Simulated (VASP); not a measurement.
# CdO2 (P-6m2) in VASP: further runs, part 2 of 2

VASP 6.6.1.

### Step 3. Single point, r2SCAN+rVV10

This run uses another cell than the first one, of 13.67 Å³/atom.

Contents of POSCAR:

```
CdO2
1.0
    2.8938347224      0.0000000000      0.0000000000
   -1.4469173612      2.5061343839      0.0000000000
    0.0000000000      0.0000000000      5.6531664260
Cd O
1 2
Direct
    0.0000000000      0.0000000000      0.0000000000
    0.3333333333      0.6666666667      0.3882523237
    0.3333333333      0.6666666667      0.6117476763
```

Contents of INCAR.step1:

```
  PREC = Accurate
  ENCUT = 520
  ISMEAR = -1
  SIGMA = 0.03
  LREAL = False
  LASPH = True
  NELM = 100
  NBANDS = 19
  GGA = PE
  ALGO = Normal
  EDIFF = 1E-4
  LWAVE = True
  LCHARG = False
```

Contents of INCAR.step2:

```
  PREC = Accurate
  ENCUT = 520
  EDIFF = 1E-6
  ISMEAR = -1
  SIGMA = 0.03
  LREAL = False
  LASPH = True
  NELM = 100
  ALGO = Normal
  ISIF = 2
  LWAVE = False
  LCHARG = True
  METAGGA = R2SCAN
  LMIXTAU = True
  LUSE_VDW = True
  IVDW_NL = 2
  BPARAM = 11.95
  CPARAM = 0.0093
  LELF = True
  LVHAR = True
  NBANDS = 19
  ISTART = 1
```

Contents of KPOINTS:

```
Automatic mesh
0
Gamma
  12 12 4
```

Potentials or basis: VASP PAW PBE potentials, release 64 (Cd, O).

Started as:

```
cat potpaw_PBE.64/Cd/POTCAR potpaw_PBE.64/O/POTCAR > POTCAR
cp INCAR.step1 INCAR
mpirun -np 1 vasp_std > vasp.out
cp INCAR.step2 INCAR
mpirun -np 1 vasp_std > vasp.out
```

OUTCAR:

```text
PREC = Accurate
   ENCUT = 520
   EDIFF = 1E-6
   ISMEAR = -1
   LREAL = False
   LASPH = True
   NELM = 100
   ISIF = 2
   METAGGA = R2SCAN
   IVDW_NL = 2
   BPARAM = 11.95
   ISTART = 1

 ion  position               nearest neighbor table
   1  0.000  0.000  0.000-   2 2.76   3 2.76   2 2.76   3 2.76   2 2.76   3 2.76
   2  0.333  0.667  0.388-   3 1.26   1 2.76   1 2.76   1 2.76
   3  0.333  0.667  0.612-   2 1.26   1 2.76   1 2.76   1 2.76

  LATTYP: Found a hexagonal cell.
 ALAT       =     2.8938347224
 C/A-ratio  =     1.9535208359

  Lattice vectors:

 A1 = (   2.8938347224,   0.0000000000,   0.0000000000)
 A2 = (  -1.4469173612,   2.5061343839,   0.0000000000)
 A3 = (   0.0000000000,   0.0000000000,   5.6531664260)

Analysis of symmetry for initial positions (statically):
=====================================================================
 Subroutine PRICEL returns:
 Original cell was already a primitive cell.

 Routine SETGRP: Setting up the symmetry group for a
 hexagonal supercell.

 Subroutine GETGRP returns: Found 12 space group operations
[... 162 lines left out ...]
  ---------------------------------------------------
  ext. energy  EPLUGINS =         0.00000000
  ---------------------------------------------------
  free energy    TOTEN  =       -30.81197037 eV

  energy without entropy =      -30.80292459  energy(sigma->0) =      -30.80744748

 E-fermi :   1.8598     XC(G=0): -11.2792

 val. band max:        1.8474413758   @ k =   0.2500   0.2500   0.0000
 cond. band min:       1.8647626562   @ k =   0.5000   0.0000   0.5000
 fundamental gap:      0.0173212803
 Fermi energy:         1.8597692445

 k-point     1 :       0.0000    0.0000    0.0000
  band No.  band energies     occupation
      1     -25.0050      2.00000
      2     -14.1510      2.00000
      3      -8.1877      2.00000
      4      -7.4949      2.00000
      5      -7.4424      2.00000
      6      -7.4424      2.00000
[... 505 lines left out ...]
      6      -6.6889      2.00000
[... 11 lines left out ...]
     18      15.5953      0.00000
     19      16.3494      0.00000

 [... further k-points ...]
[... 5 lines left out ...]
  --------------------------------------------------------------------------------------
  -------------------------------------------------------------------------------------
  Total        0.0795284      0.0795284      1.1221031     -0.0000000     -0.0000000      0.0000000
  in kB        3.1078690      3.1078690     43.8503931     -0.0000000     -0.0000000      0.0000000
  external PRESSURE =      16.6887104 kB  Pullay stress =       0.0000000 kB

 VOLUME and BASIS-vectors are now :
 -----------------------------------------------------------------------------
  energy-cutoff  :      520.00
  volume of cell :       41.00
      direct lattice vectors                 reciprocal lattice vectors
     2.893834722  0.000000000  0.000000000     0.345562237  0.199510451  0.000000000
    -1.446917361  2.506134384  0.000000000     0.000000000  0.399020901  0.000000000
     0.000000000  0.000000000  5.653166426     0.000000000  0.000000000  0.176892015

 POSITION                                       TOTAL-FORCE (eV/Angst)
 -----------------------------------------------------------------------------------
      0.00000      0.00000      0.00000        -0.000000      0.000000      0.000000
     -0.00000      1.67076      2.19486         0.000000      0.000000     -0.876904
     -0.00000      1.67076      3.45831         0.000000      0.000000      0.876904
 -----------------------------------------------------------------------------------
    total drift:                                0.000000     -0.000000     -0.000000

  FREE ENERGIE OF THE ION-ELECTRON SYSTEM (eV)
  ---------------------------------------------------
  free  energy   TOTEN  =       -30.8119703726 eV

  energy  without entropy=      -30.8029245903  energy(sigma->0) =      -30.80744748
```

OSZICAR.step1:

```text
N       E                     dE             d eps       ncg     rms          rms(c)
DAV:   1     0.171285133686E+03    0.17129E+03   -0.13838E+04  2238   0.125E+03
DAV:   2    -0.346613607075E+01   -0.17475E+03   -0.16834E+03  2443   0.321E+02
DAV:   3    -0.117144973231E+02   -0.82484E+01   -0.81346E+01  2708   0.737E+01
DAV:   4    -0.117558486976E+02   -0.41351E-01   -0.41324E-01  2412   0.526E+00
DAV:   5    -0.117560089800E+02   -0.16028E-03   -0.16028E-03  2438   0.301E-01    0.841E+00
DAV:   6    -0.108356055373E+02    0.92040E+00   -0.21828E+01  2843   0.296E+01    0.707E+00
DAV:   7    -0.103207854367E+02    0.51482E+00   -0.26434E+00  2464   0.952E+00    0.276E+00
DAV:   8    -0.102961649834E+02    0.24620E-01   -0.18659E-01  2346   0.372E+00    0.670E-01
DAV:   9    -0.102975482223E+02   -0.13832E-02   -0.10405E-02  2420   0.801E-01    0.259E-01
DAV:  10    -0.102969250378E+02    0.62318E-03   -0.19738E-03  2426   0.359E-01    0.955E-02
DAV:  11    -0.102969378679E+02   -0.12830E-04   -0.58922E-04  2298   0.211E-01
   1 F= -.10296938E+02 E0= -.10292401E+02  d E =-.907403E-02
```

It took 1.8 min on 1 thread of Intel Xeon 6975P-C (Granite Rapids), shared host; peak memory 0.29 GiB.

What came out:

- Free energy: -30.8120 eV
- Pressure: 1.7 GPa
- Largest force: 0.877 eV/Å
- Band gap on the k mesh: zero (bands 12 and 13 overlap by 0.59 eV)

Forces on the atoms (eV/Å):
```
Cd   0.000  0.000  0.000
O    0.000  0.000 -0.877
O    0.000  0.000  0.877
```

Stress tensor (GPa, compression positive):
```
0.31 0.00 0.00
0.00 0.31 0.00
0.00 0.00 4.39
```

Levels at points of the mesh, in eV from the Fermi level:
| k point | band 10 | band 11 | band 12 | band 13 | band 14 | band 15 |
| --- | --- | --- | --- | --- | --- | --- |
| (0.00, 0.00, 0.00) | -5.52 | -3.43 | 0.46 | 0.46 | 2.95 | 8.67 |
| (0.50, 0.00, 0.00) | -6.01 | -1.80 | 0.11 | 0.65 | 2.54 | 7.80 |
| (0.00, 0.00, 0.50) | -5.51 | -5.07 | 0.45 | 0.45 | 4.76 | 9.64 |
| (0.50, 0.00, 0.50) | -5.93 | -2.21 | 0.01 | 0.34 | 3.08 | 8.20 |

Caveat: semilocal functionals underestimate gaps, and a narrow one can read as zero; the PAW data sets were made with another functional, which shifts forces and pressure a little.

### Step 4. Relaxation of cell and atoms, PBEsol

This run uses another cell than the first one.

Contents of INCAR:

```
SYSTEM = CdO2
PREC = Accurate
ENCUT = 600
EDIFF = 1E-7
ISMEAR = -1
SIGMA = 0.03
LREAL = .False.
LASPH = .True.
NELM = 80
ALGO = Normal
ISIF = 3
LWAVE = .False.
LCHARG = .False.
GGA = PS
IBRION = 2
NSW = 100
EDIFFG = -0.01
```

Contents of KPOINTS:

```
regular mesh
0
Gamma
  12 12 2
  0 0 0
```

Contents of POSCAR:

```
CdO2
1.0
    2.0304933000      0.0000000000      0.0000000000
   -1.0152466500      1.7584587800      0.0000000000
    0.0000000000      0.0000000000     11.0541442900
Cd O
1 2
Direct
    0.0000000000      0.0000000000      0.0000000000
    0.3333333300      0.6666666700      0.0894929800
    0.3333333300      0.6666666700      0.9105070200
```

Started as:

```
cat potpaw_PBE.64/Cd/POTCAR potpaw_PBE.64/O/POTCAR > POTCAR
mpirun -np 1 vasp_std > vasp.out
```

Wall time 7.8 min (1 thread of Intel Xeon 6975P-C (Granite Rapids), shared host); peak memory 0.2 GiB.

Results (log left out):

```yaml
Free_energy: -10.5362 eV
Relaxed_volume: 10.71 Å³/atom
Relaxed_cell: a = 2.923 Å, b = 2.923 Å, c = 4.342 Å, α = 90.00°, β = 90.00°, γ = 120.00°
Space_group_after_relaxing_to_0.1_Å: P-6m2 (No. 187)
Largest_force_after_relaxing: 0.006 eV/Å
Band_gap_on_the_k_mesh: zero (bands 12 and 13 overlap by 0.14 eV)
```

Forces in eV/Å, atoms in the order of the input:
```
Cd   0.000  0.000  0.000
O    0.000  0.000 -0.006
O    0.000  0.000  0.006
```

Final structure:
```cif
data_structure
_symmetry_space_group_name_H-M 'P 1'
_symmetry_Int_Tables_number 1
_cell_length_a 2.9226
_cell_length_b 2.9226
_cell_length_c 4.3423
_cell_angle_alpha 90.000
_cell_angle_beta 90.000
_cell_angle_gamma 120.000
_cell_volume 32.12
loop_
_atom_site_label
_atom_site_type_symbol
_atom_site_fract_x
_atom_site_fract_y
_atom_site_fract_z
_atom_site_occupancy
Cd1 Cd 0.00000 0.00000 0.00000 1
O1 O 0.33333 0.66667 0.33525 1
O2 O 0.33333 0.66667 0.66475 1
```

Levels at points of the mesh, in eV from the Fermi level:
| k point | band 8 | band 9 | band 10 | band 11 | band 12 | band 13 | band 14 | band 15 | band 16 |
| --- | --- | --- | --- | --- | --- | --- | --- | --- | --- |
| (0.00, 0.00, 0.00) | -8.14 | -3.70 | -3.70 | -0.12 | -0.12 | 0.93 | 4.04 | 9.10 | 9.38 |
| (0.50, 0.00, 0.00) | -7.80 | -6.21 | -4.78 | -2.49 | -0.06 | 3.65 | 4.78 | 5.54 | 12.07 |
| (0.00, 0.00, 0.50) | -7.96 | -3.65 | -3.65 | -2.06 | -0.18 | -0.18 | 5.54 | 5.78 | 16.68 |
| (0.50, 0.00, 0.50) | -7.16 | -4.86 | -4.07 | -3.65 | -1.37 | 0.71 | 5.94 | 8.25 | 9.79 |

Caveat: the volume moved by over 15 % at a fixed basis, so the end points are rough; there is no dipole correction, which matters where the two faces differ; the relaxation moved the vacuum too, so the length across it says nothing of the material; the PAW data sets were made with another functional, which shifts forces and pressure a little.

### Step 5. Overview

| task | level | cell | k mesh | cutoff (eV) | gap on the mesh (eV) | pressure (GPa) | largest force (eV/Å) |
| --- | --- | --- | --- | --- | --- | --- | --- |
| single point | PBEsol | a = 2.821, b = 2.821, c = 6.287 Å, angles 90.0, 90.0, 120.0°, 3 atoms, atomic positions A | 12 × 12 × 2 | 520 | none | 1.7 | 1.09 |
| single point | r2SCAN+rVV10 | a = 2.894, b = 2.894, c = 5.653 Å, angles 90.0, 90.0, 120.0°, 3 atoms, atomic positions B | 12 × 12 × 4 | 520 | none | 1.7 | 0.88 |
| relaxation of cell and atoms | PBEsol | relaxed from a = 2.030, b = 2.030, c = 11.054 Å, angles 90.0, 90.0, 120.0°, 3 atoms, atomic positions C | 12 × 12 × 2 | 600 | none | - | 0.01 |

Alike in all rows: potentials or basis VASP PAW PBE potentials, release 64 (Cd, O); no spin polarisation; smearing fermi-dirac 0.03 eV.

Caveats: some runs use coarse meshes; the PAW data sets were made with another functional, which shifts forces and pressure a little; the standard files for N, O and F lose accuracy on very short bonds (at least some runs); semilocal functionals underestimate gaps, and a narrow one can read as zero (at least some runs); the volume moved by over 15 % at a fixed basis, so the end points are rough (at least some runs); there is no dipole correction, which matters where the two faces differ (at least some runs); the relaxation moved the vacuum too, so the length across it says nothing of the material (at least some runs).

Absolute energies hang on the potentials; compare differences alone.

The gap in the log of VASP goes by the Fermi energy; the results here count the filled bands.